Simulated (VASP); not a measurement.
# Al2BN (P1) in VASP: further runs

The runs below take Al2BN through single point, relaxation of cell and atoms, with PBE.

Program: VASP 6.6.1. These are calculated values, not measurements. Logs are shortened: lines on timing, memory, paths and dates and some standing lists are left out, and cuts for length are marked.

## (1) The cell of the first run

The typed cell holds 8 atoms: a = 3.046 Å, b = 3.394 Å, c = 8.946 Å, α = 96.34°, β = 94.57°, γ = 101.77°.

## (2) Single point, PBE

File INCAR:

```
SYSTEM = Al2BN
PREC = Accurate
ENCUT = 520
EDIFF = 1E-6
ISMEAR = 0
SIGMA = 0.1
LREAL = .FALSE.
LASPH = .TRUE.
NELM = 60
ALGO = Normal
ISIF = 2
LWAVE = .FALSE.
LCHARG = .FALSE.
GGA = PE
NBANDS = 24
```

File KPOINTS:

```
regular mesh
0
G
  6 6 2
  0 0 0
```

File POSCAR:

```
Al2BN
1.0
    3.0457448639      0.0000000000      0.0000000000
   -0.6925984581      3.3225874554      0.0000000000
   -0.7130398713     -1.1573042006      8.8420544188
Al B N
4 2 2
Direct
    0.8565824371      0.1862466336      0.8274490212
    0.7720184852      0.4389496481      0.3564723453
    0.3146896801      0.5858568779      0.6088556953
    0.4503364996      0.6694276024      0.0425441422
    0.0416213085      0.1268040144      0.0885872170
    0.8614677614      0.0055286319      0.5294001319
    0.4638575839      0.5865832658      0.8193044096
    0.2394262441      0.4006033258      0.2273870374
```

Potentials or basis: VASP PAW PBE potentials, release 64 (Al, B, N).

Command:

```bash
$ cat potpaw_PBE.64/Al/POTCAR potpaw_PBE.64/B/POTCAR potpaw_PBE.64/N/POTCAR > POTCAR
$ mpirun -np 1 vasp_std > vasp.out
```

OUTCAR:

```text
SYSTEM = Al2BN
   PREC = Accurate
   ENCUT = 520
   EDIFF = 1E-6
   ISMEAR = 0
   LREAL = .FALSE.
   LASPH = .TRUE.
   NELM = 60
   ISIF = 2
   GGA = PE

 ion  position               nearest neighbor table
   1  0.857  0.186  0.827-   7 1.99   7 2.07   7 2.13   5 2.40   6 2.67   4 2.68   3 2.80   3 2.82
                             4 2.90   4 2.92   3 3.06   3 3.26
   2  0.772  0.439  0.356-   8 1.89   8 1.92   6 2.29   6 2.29   3 2.63   5 2.77   3 2.80   4 3.13

   3  0.315  0.586  0.609-   7 1.90   6 2.17   6 2.18   6 2.30   2 2.63   2 2.80   1 2.80   1 2.82
                             1 3.06   1 3.26
   4  0.450  0.669  0.043-   7 1.99   8 2.06   5 2.10   5 2.10   5 2.20   1 2.68   1 2.90   1 2.92
                             2 3.13
   5  0.042  0.127  0.089-   8 1.47   4 2.10   4 2.10   4 2.20   1 2.40   2 2.77
   6  0.861  0.006  0.529-   3 2.17   3 2.18   2 2.29   2 2.29   3 2.30   1 2.67
   7  0.464  0.587  0.819-   3 1.90   1 1.99   4 1.99   1 2.07   1 2.13
   8  0.239  0.401  0.227-   5 1.47   2 1.89   2 1.92   4 2.06

  LATTYP: Found a triclinic cell.
 ALAT       =     4.0714721423
 B/A-ratio  =     0.7480696803
 C/A-ratio  =     2.4345501854
 COS(alpha) =     0.0020622472
 COS(beta)  =     0.3700185212
 COS(gamma) =     0.5779595988

  Lattice vectors:

 A1 = (   2.3531464058,   3.3225874554,   0.0000000000)
 A2 = (   3.0457448639,   0.0000000000,   0.0000000000)
 A3 = (   0.0204414132,   4.4798916560,  -8.8420544188)

Analysis of symmetry for initial positions (statically):
=====================================================================
 Subroutine PRICEL returns:
 Original cell was already a primitive cell.

 Routine SETGRP: Setting up the symmetry group for a
 triclinic supercell.

 Subroutine GETGRP returns: Found  1 space group operations
 (whereof  1 operations were pure point group operations)
 out of a pool of  2 trial point group operations.

The static configuration has the point symmetry C_1 .

Analysis of symmetry for dynamics (positions and initial velocities):
=====================================================================
 Subroutine PRICEL returns:
 Original cell was already a primitive cell.

 Routine SETGRP: Setting up the symmetry group for a
 triclinic supercell.

 Subroutine GETGRP returns: Found  1 space group operations
 (whereof  1 operations were pure point group operations)
 out of a pool of  2 trial point group operations.

The dynamic configuration has the point symmetry C_1 .

 Subroutine INISYM returns: Found  1 space group operations
 (whereof  1 operations are pure point group operations),
 and found     1 'primitive' translations

----------------------------------------------------------------------------------------

                                     Primitive cell

  volume of cell :      89.4794

  direct lattice vectors                    reciprocal lattice vectors
     3.045744864  0.000000000  0.000000000     0.328326910  0.068440249  0.035434793
    -0.692598458  3.322587455  0.000000000     0.000000000  0.300970257  0.039392897
    -0.713039871 -1.157304201  8.842054419     0.000000000  0.000000000  0.113095888

  length of vectors
     3.045744864  3.394006485  8.945932328     0.337251022  0.303537306  0.113095888

  position of ions in fractional coordinates (direct lattice)
     0.856582437  0.186246634  0.827449021
     0.772018485  0.438949648  0.356472345
     0.314689680  0.585856878  0.608855695
     0.450336500  0.669427602  0.042544142
     0.041621308  0.126804014  0.088587217
     0.861467761  0.005528632  0.529400132
     0.463857584  0.586583266  0.819304410
     0.239426244  0.400603326  0.227387037

  ion indices of the primitive-cell ions
   primitive index   ion index
                 1           1
                 2           2
                 3           3
                 4           4
                 5           5
                 6           6
                 7           7
                 8           8

----------------------------------------------------------------------------------------

 KPOINTS: regular mesh

Automatic generation of k-mesh.
 Grid dimensions read from file:
 generate k-points for:    6    6    2

 Generating k-lattice:

  Cartesian coordinates                     Fractional coordinates (reciprocal lattice)
     0.054721152  0.011406708  0.005905799     0.166666667  0.000000000  0.000000000
     0.000000000  0.050161709  0.006565483     0.000000000  0.166666667  0.000000000
     0.000000000  0.000000000  0.056547944     0.000000000  0.000000000  0.500000000

  Length of vectors
     0.056208504  0.050589551  0.056547944

  Shift w.r.t. Gamma in fractional coordinates (k-lattice)
     0.000000000  0.000000000  0.000000000

 Subroutine IBZKPT returns following result:
 ===========================================

 Found     40 irreducible k-points:

 Following reciprocal coordinates:
            Coordinates               Weight
  0.000000  0.000000  0.000000      1.000000
  0.166667 -0.000000  0.000000      2.000000
  0.333333 -0.000000  0.000000      2.000000
  0.500000 -0.000000  0.000000      1.000000
  0.000000  0.166667  0.000000      2.000000
  0.166667  0.166667  0.000000      2.000000
[... 16 lines left out ...]
  0.333333 -0.000000  0.500000      2.000000
  0.500000 -0.000000  0.500000      1.000000
 [... further k-points ...]
   k-points           NKPTS =     40   k-points in BZ     NKDIM =     40   number of bands    NBANDS=     24
   number of dos      NEDOS =    301   number of ions     NIONS =      8
   total plane-waves  NPLWV =  47040
   dimension x,y,z NGX =    24 NGY =   28 NGZ =   70
   dimension x,y,z NGXF=    48 NGYF=   56 NGZF=  140
   ions per type =               4   2   2
   NGX,Y,Z   is equivalent  to a cutoff of  13.10, 13.72, 13.01 a.u.
   NGXF,Y,Z  is equivalent  to a cutoff of  26.20, 27.43, 26.02 a.u.
 SYSTEM =  Al2BN
   PREC   = accura    normal or accurate (medium, high low for compatibility)
   ISTART =      0    job   : 0-new  1-cont  2-samecut
   ICHARG =      2    charge: 1-file 2-atom 10-const
   ISPIN  =      1    spin polarized calculation?
   LNONCOLLINEAR =      F non collinear calculations
   LSORBIT =      F    spin-orbit coupling
   LASPH  =      T    aspherical Exc in radial PAW
   ENCUT  =  520.0 eV  38.22 Ry    6.18 a.u.   5.66  6.31 16.63*2*pi/ulx,y,z
   NELM   =     60;   NELMIN=  2; NELMDL= -5     # of ELM steps
   EDIFF  = 0.1E-05   stopping-criterion for ELM
   LREAL  =      F    real-space projection
   EDIFFG = 0.1E-04   stopping-criterion for IOM
   NSW    =      0    number of steps for IOM
   IBRION =     -1    ionic relax: 0-MD 1-quasi-New 2-CG
   NFREE  =      0    steps in history (QN), initial steepest desc. (CG)
   ISIF   =      2    stress and relaxation
   ISYM   =      2    0-nonsym 1-usesym 2-fastsym
   POTIM  = 0.5000    time-step for ionic-motion
   TEBEG  =    0.0;   TEEND  =   0.0 temperature during run
   PSTRESS=    0.0 pullay stress
   NELECT =      28.0000    total number of electrons
   NUPDOWN=      -1.0000    fix difference up-down
   EMIN   =  10.00;   EMAX   =-10.00  energy-range for DOS
   EFERMI =   0.00;   METHOD = LEGACY
   ISMEAR =     0;   SIGMA  =   0.10  broadening in eV -4-tet -1-fermi 0-gaus
   EFERMI_NEDOS =   21; number of points for ismear=-14 and -15
   IALGO  =     38    algorithm
   IMIX   =      4    mixing-type and parameters
     AMIX     =   0.40;   BMIX     =  1.00
     AMIX_MAG =   1.60;   BMIX_MAG =  1.00
  volume/ion in A,a.u.               =      11.18        75.48
  Fermi-wavevector in a.u.,A,eV,Ry     =   1.111441  2.100319 16.807296  1.235301
  Thomas-Fermi vector in A             =   2.248004
   LORBIT       =      0    0 simple, 1 ext, 2 COOP (PROOUT), +10 PAW based schemes
   GGA     = PE    functional components
   LHFCALC =     F    Hartree Fock is set to
   AEXX    =    0.0000 exact exchange contribution
   IVDW    =     0    specifies the selected vdW correction
   LEPSILON=     F    determine dielectric tensor
   LRPA    =     F    only Hartree local field effects (RPA)
 non-spin polarized calculation
 Gauss-broadening in eV      SIGMA  =   0.10
  energy-cutoff  :      520.00
  volume of cell :       89.48
 maximum number of plane-waves:      2429
 NGX is ok and might be reduce to    24
   NGX = 11   NGY = 13   NGZ = 33

 number of electron      28.0000000 magnetization

 Free energy of the ion-electron system (eV)
  ---------------------------------------------------
  ext. energy  EPLUGINS =         0.00000000
  ---------------------------------------------------
  free energy    TOTEN  =       -46.29963221 eV

  energy without entropy =      -46.29005362  energy(sigma->0) =      -46.29484292

 E-fermi :   7.8420     XC(G=0): -10.8196

 val. band max:        7.8098477224   @ k =   0.3333   0.1667   0.5000
 cond. band min:       7.8571985512   @ k =   0.1667  -0.0000   0.5000
 fundamental gap:      0.0473508287
 Fermi energy:         7.8420266310

 k-point     1 :       0.0000    0.0000    0.0000
  band No.  band energies     occupation
      1      -9.2640      2.00000
      2      -8.8643      2.00000
      3      -3.3680      2.00000
      4      -1.2232      2.00000
      5       0.1504      2.00000
      6       2.9129      2.00000
[... 16 lines left out ...]
     23      15.0423      0.00000
     24      15.4910      0.00000

 k-point     2 :       0.1667   -0.0000    0.0000
  band No.  band energies     occupation
      1      -9.0382      2.00000
      2      -8.6591      2.00000
      3      -2.9608      2.00000
      4      -1.0730      2.00000
      5       0.4108      2.00000
      6       2.3885      2.00000
[... 16 lines left out ...]
     23      15.0409      0.00000
     24      15.4835      0.00000
[... 565 lines left out ...]
     23      14.6538      0.00000
     24      15.2858      0.00000

 k-point    24 :       0.5000   -0.0000    0.5000
  band No.  band energies     occupation
      1      -8.2101      2.00000
      2      -7.8875      2.00000
      3      -1.2517      2.00000
      4      -0.8820      2.00000
      5       0.2231      2.00000
      6       0.7299      2.00000
[... 16 lines left out ...]
     23      14.8513      0.00000
     24      15.2268      0.00000

 [... further k-points ...]

------------------------ aborting loop because EDIFF is reached ----------------------------------------

  FORCE on cell =-STRESS in cart. coord.  units (eV):
  Direction    XX          YY          ZZ          XY          YZ          ZX
  --------------------------------------------------------------------------------------
  -------------------------------------------------------------------------------------
  Total       -0.1301838      0.0811043      0.0631056     -0.0158988      0.0008785      0.0114389
  in kB       -2.3310119      1.4522161      1.1299392     -0.2846762      0.0157301      0.2048191
  external PRESSURE =       0.0837145 kB  Pullay stress =       0.0000000 kB

 VOLUME and BASIS-vectors are now :
 -----------------------------------------------------------------------------
  energy-cutoff  :      520.00
  volume of cell :       89.48
      direct lattice vectors                 reciprocal lattice vectors
     3.045744864  0.000000000  0.000000000     0.328326910  0.068440249  0.035434793
    -0.692598458  3.322587455  0.000000000     0.000000000  0.300970257  0.039392897
    -0.713039871 -1.157304201  8.842054419     0.000000000  0.000000000  0.113095888

 POSITION                                       TOTAL-FORCE (eV/Angst)
 -----------------------------------------------------------------------------------
      1.88993     -0.33879      7.31635        -0.002828     -0.005409      0.004682
      1.79318      1.04590      3.15195         0.003588      0.001445     -0.012841
      0.11856      1.24193      5.38354         0.006955     -0.006030      0.002434
      0.87763      2.17500      0.37618         0.009166      0.014019     -0.000305
     -0.02422      0.31880      0.78329        -0.024812     -0.028528     -0.043990
      2.24250     -0.59431      4.68098        -0.003460      0.001120     -0.008638
      0.42233      1.00079      7.24433        -0.008310      0.014926     -0.001343
      0.28964      1.06788      2.01057         0.019701      0.008456      0.060002
 -----------------------------------------------------------------------------------
    total drift:                                0.000175     -0.000405     -0.000384

  FREE ENERGIE OF THE ION-ELECTRON SYSTEM (eV)
  ---------------------------------------------------
  free  energy   TOTEN  =       -46.2996322121 eV

  energy  without entropy=      -46.2900536218  energy(sigma->0) =      -46.29484292
```

Wall time 2.4 min (1 thread of Intel Xeon 8259CL, shared host); peak memory 0.24 GiB.

What came out:

```yaml
Free_energy: -46.2996 eV
Pressure: 0.0 GPa
Largest_force: 0.064 eV/Å
Band_gap_on_the_k_mesh: zero (bands 14 and 15 overlap by 3.25 eV)
```

Forces in eV/Å, atoms in the order of the input:
```
Al  -0.003 -0.005  0.005
Al   0.004  0.001 -0.013
Al   0.007 -0.006  0.002
Al   0.009  0.014  0.000
B   -0.025 -0.029 -0.044
B   -0.003  0.001 -0.009
N   -0.008  0.015 -0.001
N    0.020  0.008  0.060
```

## (3) Single point, PBE

File INCAR:

```
ALGO = Normal
EDIFF = 1E-6
ENCUT = 520
GGA = PE
ISIF = 2
ISMEAR = 0
LASPH = T
LCHARG = F
LREAL = F
LWAVE = F
NBANDS = 24
NELM = 100
PREC = Accurate
SIGMA = 0.1
```

File KPOINTS:

```
k-points
0
Gamma
  6 6 2
```

POSCAR is that of step 2.

Potentials or basis: VASP PAW PBE potentials, release 64 (Al, B, N).

Command:

```bash
$ cat potpaw_PBE.64/Al/POTCAR potpaw_PBE.64/B/POTCAR potpaw_PBE.64/N/POTCAR > POTCAR
$ mpirun -np 1 vasp_std > vasp.out
```

Wall time 2.3 min (1 thread of Intel Xeon 8259CL, shared host); peak memory 0.24 GiB.

The run converged. Its results:

- Free energy: -46.2996 eV
- Pressure: 0.0 GPa
- Largest force: 0.064 eV/Å
- Band gap on the k mesh: zero (bands 14 and 15 overlap by 3.25 eV)

Forces on the atoms (eV/Å):
```
Al  -0.003 -0.005  0.005
Al   0.004  0.001 -0.013
Al   0.007 -0.006  0.002
Al   0.009  0.014  0.000
B   -0.025 -0.029 -0.044
B   -0.003  0.001 -0.009
N   -0.008  0.015 -0.001
N    0.020  0.008  0.060
```

Stress tensor (GPa, compression positive):
```
-0.23 -0.03  0.02
-0.03  0.15  0.00
 0.02  0.00  0.11
```

Levels at points of the mesh, in eV from the Fermi level:
| k point | band 12 | band 13 | band 14 | band 15 | band 16 | band 17 |
| --- | --- | --- | --- | --- | --- | --- |
| (0.00, 0.00, 0.00) | -1.34 | -0.85 | 0.80 | 2.00 | 2.27 | 3.25 |
| (0.50, 0.00, 0.00) | -2.60 | -1.24 | -0.19 | 0.65 | 1.50 | 3.37 |
| (0.00, 0.50, 0.00) | -2.68 | -0.62 | 1.44 | 2.10 | 2.36 | 3.92 |
| (0.50, 0.50, 0.00) | -3.09 | -2.52 | -1.63 | -1.54 | -0.33 | 1.71 |
| (0.00, 0.00, 0.50) | -1.25 | -0.85 | 0.89 | 1.94 | 2.33 | 2.78 |
| (0.50, 0.00, 0.50) | -2.41 | -1.41 | -0.17 | 0.54 | 1.75 | 3.25 |
| (0.00, 0.50, 0.50) | -2.11 | -1.30 | 1.71 | 2.17 | 2.24 | 4.12 |
| (0.50, 0.50, 0.50) | -3.09 | -2.44 | -2.05 | -1.53 | -0.12 | 1.94 |

(Part 1 of 2 ends here.)
